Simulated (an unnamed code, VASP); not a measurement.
**ZrS2: VASP beside the unnamed code**

```
Zr S
1.0
    -3.63577    0.00000    0.00000
     0.00000    6.29734    0.00000
     1.81789   -3.14867   -5.72188
Zr S
2 4
Direct
  0.51888 0.50998 0.03776
  0.98112 0.99002 0.96224
  0.88149 0.23099 0.76297
  0.36328 0.68044 0.72656
  0.13672 0.81956 0.27344
  0.61851 0.26901 0.23703
```

Change from the starting cell: mode 4 frozen in at -0.226 Å and mode 15 at -0.049 Å (largest displacements).

Alike in both runs: task single point; functional PBE; dispersion D3(BJ); k mesh 8 × 8 × 8; occupations gaussian, width 0.05 eV; no spin polarisation.

|  | VASP | unnamed code |
| --- | --- | --- |
| version | VASP 6.6.1 | unnamed code |
| potentials or method | VASP PAW PBE potentials, release 64 (Zr_sv, S) | scalar-relativistic, plane waves, PAW |
| plane-wave cutoff (eV) | 500 | 420 |
| valence electrons in the cell | 48 | 48 |

VASP gave:

- gap on the k mesh at the Fermi level (eV): 0.93
- least direct gap on the mesh (eV): 0.95
- pressure (GPa): 0.0
- traceless stress, the component that is largest in VASP (GPa): 0.92
- rms of the force components (eV/Å): 0.501

Problem. What did the unnamed code give for the same quantities?

Solution. gap on the k mesh at the Fermi level (eV): 0.92; least direct gap on the mesh (eV): 0.94; pressure (GPa): 0.1; traceless stress, the component that is largest in VASP (GPa): 0.94; rms of the force components (eV/Å): 0.500.

Atom by atom the forces differ by 0.003 eV/Å (rms over components).

Cost of the runs:

|  | VASP | unnamed code |
| --- | --- | --- |
| wall time | not given | 35 s |
| run on | 1 core | 2 threads |
| processor | Intel Xeon 8259CL | Arm Neoverse N1 |
| launch command | `mpirun -np 1 vasp_std > vasp.out` | `dft run input.yaml --threads 2 --pin off --max-ram 4096MiB --backend cpu --events-out ev --progress --plain --runs-dir out` |

Each time is that of a single run on a host shared with other jobs, which can slow it. A run may also have computed things that aren't shown. The unnamed code was a development build.
